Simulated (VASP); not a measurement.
# BC4 in VASP: further runs

BC4 is run at these levels: PBE; tasks: single point.

Program: VASP 6.6.1. These are calculated values, not measurements. Logs are shortened: lines on timing, memory, paths and dates and some standing lists are left out, and cuts for length are marked.

## Step 1: The cell of the first run

The cell holds a sheet with vacuum, 5 atoms: a = 3.006 Å, b = 3.164 Å, c = 26.284 Å, α = 90.00°, β = 90.00°, γ = 90.00°.

The cell was generated, and may not be a known phase.

## Step 2: Single point, PBE

Input file INCAR:

```
SYSTEM = BC4
PREC = Accurate
ENCUT = 1000
EDIFF = 1E-6
ISMEAR = 0
SIGMA = 0.1
LREAL = .False.
LASPH = .True.
NELM = 120
ALGO = Normal
ISIF = 2
LWAVE = .False.
LCHARG = .False.
LDIPOL = .True.
IDIPOL = 3
DIPOL = 0.5 0.5 0.304
GGA = PE
NBANDS = 18
GGA_COMPAT = .False.
NELMDL = -8
```

Input file KPOINTS:

```
Automatic mesh
0
Gamma
  12 12 1
  0 0 0
```

Input file POSCAR:

```
BC4
1.0
    3.0060711751      0.0000000000      0.0000000000
    0.0000000000      3.1640087612      0.0000000000
    0.0000000000      0.0000000000     26.2844102400
B C
1 4
Direct
    0.0000000000      0.5000000000      0.3043629257
    0.7471859984      0.0000000000      0.3333612040
    0.2528140016      0.0000000000      0.3333612040
    0.2528140016      0.0000000000      0.2753646474
    0.7471859984      0.0000000000      0.2753646474
```

Potentials or basis: VASP PAW PBE potentials, release 64 (B_h, C_h).

On the command line:

```console
cat potpaw_PBE.64/B_h/POTCAR potpaw_PBE.64/C_h/POTCAR > POTCAR
mpirun -np 1 vasp_std > vasp.out
```

OUTCAR:

```text
SYSTEM = BC4
   PREC = Accurate
   ENCUT = 1000
   EDIFF = 1E-6
   ISMEAR = 0
   LREAL = .False.
   LASPH = .True.
   NELM = 120
   ISIF = 2
   GGA = PE
   NELMDL = -8

 ion  position               nearest neighbor table
   1  0.000  0.500  0.304-
   2  0.747  0.000  0.333-   3 1.49   3 1.52
   3  0.253  0.000  0.333-   2 1.49   2 1.52
   4  0.253  0.000  0.275-   5 1.49   5 1.52
   5  0.747  0.000  0.275-   4 1.49   4 1.52

  LATTYP: Found a simple orthorhombic cell.
 ALAT       =     3.0060711751
 B/A-ratio  =     1.0525395365
 C/A-ratio  =     8.7437750835

  Lattice vectors:

 A1 = (   3.0060711751,   0.0000000000,   0.0000000000)
 A2 = (   0.0000000000,   3.1640087612,   0.0000000000)
 A3 = (   0.0000000000,   0.0000000000,  26.2844102400)

Analysis of symmetry for initial positions (statically):
=====================================================================
 Subroutine PRICEL returns:
 Original cell was already a primitive cell.

 Routine SETGRP: Setting up the symmetry group for a
 simple orthorhombic supercell.

 Subroutine GETGRP returns: Found  8 space group operations
 (whereof  4 operations were pure point group operations)
 out of a pool of  8 trial point group operations.

The static configuration has the point symmetry C_2v.
 The point group associated with its full space group is D_2h.

Analysis of symmetry for dynamics (positions and initial velocities):
=====================================================================
 Subroutine PRICEL returns:
 Original cell was already a primitive cell.

 Routine SETGRP: Setting up the symmetry group for a
 simple orthorhombic supercell.

 Subroutine GETGRP returns: Found  8 space group operations
 (whereof  4 operations were pure point group operations)
 out of a pool of  8 trial point group operations.

The dynamic configuration has the point symmetry C_2v.
 The point group associated with its full space group is D_2h.

 Subroutine INISYM returns: Found  8 space group operations
 (whereof  4 operations are pure point group operations),
 and found     1 'primitive' translations

----------------------------------------------------------------------------------------

                                     Primitive cell

  volume of cell :     249.9972

  direct lattice vectors                    reciprocal lattice vectors
     3.006071175  0.000000000  0.000000000     0.332660121  0.000000000  0.000000000
     0.000000000  3.164008761  0.000000000     0.000000000  0.316054751  0.000000000
     0.000000000  0.000000000 26.284410240     0.000000000  0.000000000  0.038045366

  length of vectors
     3.006071175  3.164008761 26.284410240     0.332660121  0.316054751  0.038045366

  position of ions in fractional coordinates (direct lattice)
     0.000000000  0.500000000  0.304362926
     0.747185998  0.000000000  0.333361204
     0.252814002  0.000000000  0.333361204
     0.252814002  0.000000000  0.275364647
     0.747185998  0.000000000  0.275364647

  ion indices of the primitive-cell ions
   primitive index   ion index
                 1           1
                 2           2
                 3           3
                 4           4
                 5           5

----------------------------------------------------------------------------------------

 KPOINTS: Automatic mesh

Automatic generation of k-mesh.
 Grid dimensions read from file:
 generate k-points for:   12   12    1

 Generating k-lattice:

  Cartesian coordinates                     Fractional coordinates (reciprocal lattice)
     0.027721677  0.000000000  0.000000000     0.083333333  0.000000000  0.000000000
     0.000000000  0.026337896  0.000000000     0.000000000  0.083333333  0.000000000
     0.000000000  0.000000000  0.038045366     0.000000000  0.000000000  1.000000000

  Length of vectors
     0.027721677  0.026337896  0.038045366

  Shift w.r.t. Gamma in fractional coordinates (k-lattice)
     0.000000000  0.000000000  0.000000000

 Subroutine IBZKPT returns following result:
 ===========================================

 Found     49 irreducible k-points:

 Following reciprocal coordinates:
            Coordinates               Weight
  0.000000  0.000000  0.000000      1.000000
  0.083333  0.000000  0.000000      2.000000
  0.166667  0.000000  0.000000      2.000000
  0.250000  0.000000  0.000000      2.000000
  0.333333  0.000000  0.000000      2.000000
  0.416667  0.000000  0.000000      2.000000
[... 16 lines left out ...]
  0.083333  0.250000  0.000000      4.000000
  0.166667  0.250000  0.000000      4.000000
 [... further k-points ...]
   k-points           NKPTS =     49   k-points in BZ     NKDIM =     49   number of bands    NBANDS=     18
   number of dos      NEDOS =    301   number of ions     NIONS =      5
   total plane-waves  NPLWV = 322560
   dimension x,y,z NGX =    32 NGY =   36 NGZ =  280
   dimension x,y,z NGXF=    64 NGYF=   72 NGZF=  560
   ions per type =               1   4
[... 113 lines left out ...]

 k-point     5 :       0.3333    0.0000    0.0000
  band No.  band energies     occupation
      1     -22.2198      2.00000
      2     -18.0804      2.00000
      3     -14.7459      2.00000
      4     -11.4862      2.00000
      5      -9.5511      2.00000
      6      -8.3982      2.00000
[... 10 lines left out ...]
     17       3.7240      0.00000
     18       3.8239      0.00000

 k-point     6 :       0.4167    0.0000    0.0000
  band No.  band energies     occupation
      1     -21.5234      2.00000
      2     -19.2242      2.00000
      3     -14.1404      2.00000
      4     -12.3592      2.00000
      5      -8.9455      2.00000
      6      -7.5899      2.00000
[... 10 lines left out ...]
     17       4.3399      0.00000
     18       4.8132      0.00000

 k-point     7 :       0.5000    0.0000    0.0000
  band No.  band energies     occupation
      1     -21.0143      2.00000
      2     -19.8843      2.00000
      3     -13.6733      2.00000
      4     -12.9193      2.00000
      5      -8.6393      2.00000
      6      -6.7196      2.00000
[... 10 lines left out ...]
     17       5.0940      0.00000
     18       5.9029      0.00000

 k-point     8 :       0.0000    0.0833    0.0000
  band No.  band energies     occupation
      1     -23.5227      2.00000
      2     -15.8668      2.00000
      3     -13.5423      2.00000
      4     -11.3084      2.00000
      5      -9.8558      2.00000
      6      -9.0493      2.00000
[... 10 lines left out ...]
     17       2.2082      0.00000
     18       2.9379      0.00000
[... 229 lines left out ...]
     17       4.1974      0.00000
     18       4.3867      0.00000

 k-point    20 :       0.4167    0.1667    0.0000
  band No.  band energies     occupation
      1     -21.4116      2.00000
      2     -19.1050      2.00000
      3     -13.9696      2.00000
      4     -12.2446      2.00000
      5      -9.9904      2.00000
      6      -7.4762      2.00000
[... 10 lines left out ...]
     17       4.6413      0.00000
     18       5.2297      0.00000

 k-point    21 :       0.5000    0.1667    0.0000
  band No.  band energies     occupation
      1     -20.9130      2.00000
      2     -19.7531      2.00000
      3     -13.4877      2.00000
      4     -12.8172      2.00000
      5      -9.6432      2.00000
      6      -6.9659      2.00000
[... 10 lines left out ...]
     17       5.3341      0.00000
     18       6.2964      0.00000

 k-point    22 :       0.0000    0.2500    0.0000
  band No.  band energies     occupation
      1     -23.2985      2.00000
      2     -15.5309      2.00000
      3     -13.4991      2.00000
      4     -12.9073      2.00000
      5      -9.6438      2.00000
      6      -8.8111      2.00000
[... 10 lines left out ...]
     17       3.5254      0.00000
     18       3.6711      0.00000

 k-point    23 :       0.0833    0.2500    0.0000
  band No.  band energies     occupation
      1     -23.2141      2.00000
      2     -15.4574      2.00000
      3     -14.0607      2.00000
      4     -12.8129      2.00000
      5      -9.5521      2.00000
      6      -9.0276      2.00000
[... 10 lines left out ...]
     17       3.5813      0.00000
     18       3.7881      0.00000

 k-point    24 :       0.1667    0.2500    0.0000
  band No.  band energies     occupation
      1     -22.9620      2.00000
      2     -15.2560      2.00000
      3     -15.2383      2.00000
      4     -12.5308      2.00000
      5      -9.6051      2.00000
      6      -9.2711      2.00000
[... 10 lines left out ...]
     17       3.3694      0.00000
     18       4.0686      0.00000

 [... further k-points ...]

------------------------ aborting loop because EDIFF is reached ----------------------------------------

 vacuum level on the upper side and lower side of the slab       (xc-potential included)        -0.008        -0.007

  FORCE on cell =-STRESS in cart. coord.  units (eV):
  Direction    XX          YY          ZZ          XY          YZ          ZX
  --------------------------------------------------------------------------------------
  -------------------------------------------------------------------------------------
  Total       -0.0118662     -0.0173593      0.0195104      0.0000000      0.0000000      0.0000000
  in kB       -0.0760479     -0.1112518      0.1250381      0.0000000      0.0000000      0.0000000
  external PRESSURE =      -0.0207539 kB  Pullay stress =       0.0000000 kB

 VOLUME and BASIS-vectors are now :
 -----------------------------------------------------------------------------
  energy-cutoff  :     1000.00
  volume of cell :      250.00
      direct lattice vectors                 reciprocal lattice vectors
     3.006071175  0.000000000  0.000000000     0.332660121  0.000000000  0.000000000
     0.000000000  3.164008761  0.000000000     0.000000000  0.316054751  0.000000000
     0.000000000  0.000000000 26.284410240     0.000000000  0.000000000  0.038045366

 POSITION                                       TOTAL-FORCE (eV/Angst)
 -----------------------------------------------------------------------------------
      0.00000      1.58200      8.00000         0.000000      0.000000     -0.000000
      2.24609      0.00000      8.76220        -0.002696     -0.000000      0.013119
      0.75998      0.00000      8.76220         0.002696      0.000000      0.013119
      0.75998      0.00000      7.23780         0.002696      0.000000     -0.013119
      2.24609      0.00000      7.23780        -0.002696     -0.000000     -0.013119
 -----------------------------------------------------------------------------------
    total drift:                                0.000000     -0.000000      0.000014

  FREE ENERGIE OF THE ION-ELECTRON SYSTEM (eV)
  ---------------------------------------------------
  free  energy   TOTEN  =       -32.7450958041 eV

  energy  without entropy=      -32.7388687043  energy(sigma->0) =      -32.74198225

 vacuum level on the upper side and lower side of the slab         1.713         1.713
```

It took 17 min on 1 thread of Intel Xeon Platinum 8259CL at 2.50GHz (Skylake/Cascade Lake), shared host; peak memory 0.96 GiB.

What came out:

| Property | Result |
| --- | --- |
| Free energy | -32.7451 eV |
| Largest force | 0.013 eV/Å |
| Band gap on the k mesh | zero (an odd number of electrons rules out a gap without spin polarisation) |

Forces in eV/Å, atoms in the order of the input:
```
B    0.000  0.000  0.000
C   -0.003  0.000  0.013
C    0.003  0.000  0.013
C    0.003  0.000 -0.013
C   -0.003  0.000 -0.013
```

Caveat: an odd number of electrons without spin polarisation forces a metal; a magnetic or distorted state may lie lower.

## Step 3: Single point, PBE, collinear spin

This run uses another cell than the first one.

Input file INCAR:

```
SYSTEM = BC4
  PREC = Accurate
  ENCUT = 1000
  EDIFF = 1E-6
  ISMEAR = 0
  SIGMA = 0.1
  LREAL = .False.
  LASPH = .True.
  NELM = 200
  ALGO = Normal
  ISIF = 2
  LWAVE = .False.
  LCHARG = .False.
  ISPIN = 2
  MAGMOM = 0 1 1 1 1
  LORBIT = 11
  LDIPOL = .True.
  IDIPOL = 3
  DIPOL = 0.5 0.5 0.304
  GGA = PE
  NBANDS = 22
  GGA_COMPAT = .False.
  NELMDL = -8
```

Input file KPOINTS:

```
regular mesh
0
Gamma
  6 4 1
  0 0 0
```

Input file POSCAR:

```
BC4
1.0
    2.8975320543      0.0000000000      0.0000000000
    0.0000000000      4.3407005323      0.0000000000
    0.0000000000      0.0000000000     26.2844102400
B C
1 4
Direct
    0.0000000000      0.5000000000      0.3043629257
    0.7518030940      0.0000000000      0.3331168992
    0.2481969060      0.0000000000      0.3331168992
    0.2481969060      0.0000000000      0.2756089521
    0.7518030940      0.0000000000      0.2756089521
```

Potentials or basis: VASP PAW PBE potentials, release 64 (B_h, C_h).

On the command line:

```console
cat potpaw_PBE.64/B_h/POTCAR potpaw_PBE.64/C_h/POTCAR > POTCAR
mpirun -np 1 vasp_std > vasp.out
```

It took 25 min on 1 thread of Intel Xeon Platinum 8488C (Sapphire Rapids), shared host; peak memory 1.3 GiB.

The run converged. Its results:

```
Free energy                                           : -32.2060 eV
Largest force                                         : 0.018 eV/Å
Net moment                                            : 0.04 μB per cell
Valence electrons inside the program's atomic spheres : B 0.44; C 1.43
```

Forces on the atoms (eV/Å):
```
B    0.000  0.000  0.000
C   -0.001  0.000  0.017
C    0.001  0.000  0.017
C    0.001  0.000 -0.017
C   -0.001  0.000 -0.017
```

Levels at points of the mesh, in eV from the Fermi level:
Spin up:
```csv
k point,band 6,band 7,band 8,band 9,band 10,band 11,band 12,band 13
"(0.00, 0.00, 0.00)",-7.26,-5.78,-4.79,-3.25,0.24,2.53,3.28,3.64
"(0.50, 0.00, 0.00)",-4.77,-4.54,-4.17,-3.62,-1.33,0.43,0.94,1.67
"(0.00, 0.50, 0.00)",-7.25,-4.68,-4.51,-1.99,1.19,1.87,2.69,3.32
"(0.50, 0.50, 0.00)",-5.59,-4.72,-4.50,-1.45,0.42,0.92,1.66,2.13
```
Spin down:
```tsv
k point	band 5	band 6	band 7	band 8	band 9	band 10	band 11	band 12	band 13	band 14
(0.00, 0.00, 0.00)	-8.26	-7.25	-5.74	-4.79	-3.25	0.25	2.53	3.29	3.64	3.66
(0.50, 0.00, 0.00)	-5.83	-4.77	-4.54	-4.16	-3.58	-1.25	0.43	0.95	1.68	5.33
(0.00, 0.50, 0.00)	-8.16	-7.25	-4.67	-4.51	-1.95	1.21	1.91	2.70	3.32	3.70
(0.50, 0.50, 0.00)	-7.37	-5.56	-4.72	-4.50	-1.44	0.43	0.95	1.72	2.14	4.75
```

Caveat: the k points lie up to 0.36 Å⁻¹ apart.

## Step 4: Single point, PBE

This run uses another cell than the first one.

Input file INCAR:

```
ALGO     = Normal         # electronic algorithm
DIPOL    = 0.5 0.5 0.304
EDIFF    = 1E-6           # SCF threshold, eV
ENCUT    = 1000           # plane-wave cutoff, eV
GGA      = PE             # functional
GGA_COMPAT= F            
IDIPOL   = 3            
ISIF     = 2              # what is computed and relaxed
ISMEAR   = 0              # smearing method
LASPH    = T              # aspherical terms in the spheres
LCHARG   = F              # write CHGCAR
LDIPOL   = T            
LREAL    = F              # projectors in reciprocal space
LWAVE    = F              # write WAVECAR
NBANDS   = 18             # bands
NELM     = 120            # most SCF steps
NELMDL   = -8           
PREC     = Accurate       # precision mode
SIGMA    = 0.1            # smearing width, eV
```

Input file KPOINTS:

```
k-points
0
Gamma
  12 12 1
```

Input file POSCAR:

```
BC4
1.0
    3.0063215827      0.0000000000      0.0000000000
    0.0000000000      3.1907685855      0.0000000000
    0.0000000000      0.0000000000     26.2844102400
B C
1 4
Direct
    0.0000000000      0.5000000000      0.3043629257
    0.7480749287      0.0000000000      0.3332523846
    0.2519250713      0.0000000000      0.3332523846
    0.2519250713      0.0000000000      0.2754734667
    0.7480749287      0.0000000000      0.2754734667
```

On the command line:

```console
cat potpaw_PBE.64/B_h/POTCAR potpaw_PBE.64/C_h/POTCAR > POTCAR
mpirun -np 1 vasp_std > vasp.out
```

It took 24 min on 1 thread of Intel Xeon Platinum 8259CL at 2.50GHz (Skylake/Cascade Lake), shared host; peak memory 0.98 GiB.

The run converged. Its results:

| Item | Value |
| --- | --- |
| Free energy | -32.7437 eV |
| Largest force | 0.106 eV/Å |
| Band gap on the k mesh | zero (an odd number of electrons rules out a gap without spin polarisation) |

Forces in eV/Å, atoms in the order of the input:
```
B    0.000  0.000  0.000
C   -0.097  0.000  0.042
C    0.097  0.000  0.042
C    0.097  0.000 -0.042
C   -0.097  0.000 -0.042
```

Levels at points of the mesh, in eV from the Fermi level:
```
           k point  band 7  band 8  band 9  band 10  band 11  band 12
(0.00, 0.00, 0.00)   -7.97   -3.16   -2.68     0.92     1.17     1.83
(0.50, 0.00, 0.00)   -5.78   -4.50   -1.01    -0.62     0.00     0.70
(0.00, 0.50, 0.00)   -7.18   -7.09   -2.53     1.82     2.80     3.06
(0.50, 0.50, 0.00)   -5.47   -5.44   -4.77    -1.68     4.92     5.01
```

Caveat: an odd number of electrons without spin polarisation forces a metal; a magnetic or distorted state may lie lower.

## Step 5: Summary

| spin | cell | k mesh | gap on the mesh (eV) | largest force (eV/Å) |
| --- | --- | --- | --- | --- |
| off | a = 3.006, b = 3.164, c = 26.284 Å, 5 atoms, atomic positions A | 12 × 12 × 1 | none | 0.01 |
| collinear | a = 2.898, b = 4.341, c = 26.284 Å, 5 atoms, atomic positions B | 6 × 4 × 1 | none | 0.02 |
| off | a = 3.006, b = 3.191, c = 26.284 Å, 5 atoms, atomic positions C | 12 × 12 × 1 | none | 0.11 |

Alike in all rows: task single point; level PBE; potentials or basis VASP PAW PBE potentials, release 64 (B_h, C_h); cutoff (eV) 1000; smearing gaussian 0.1 eV.

Caveats: some runs use coarse meshes; an odd number of electrons without spin polarisation forces a metal (at least some runs); a magnetic or distorted state may lie lower (at least some runs).

Absolute energies hang on the potentials; compare differences alone.
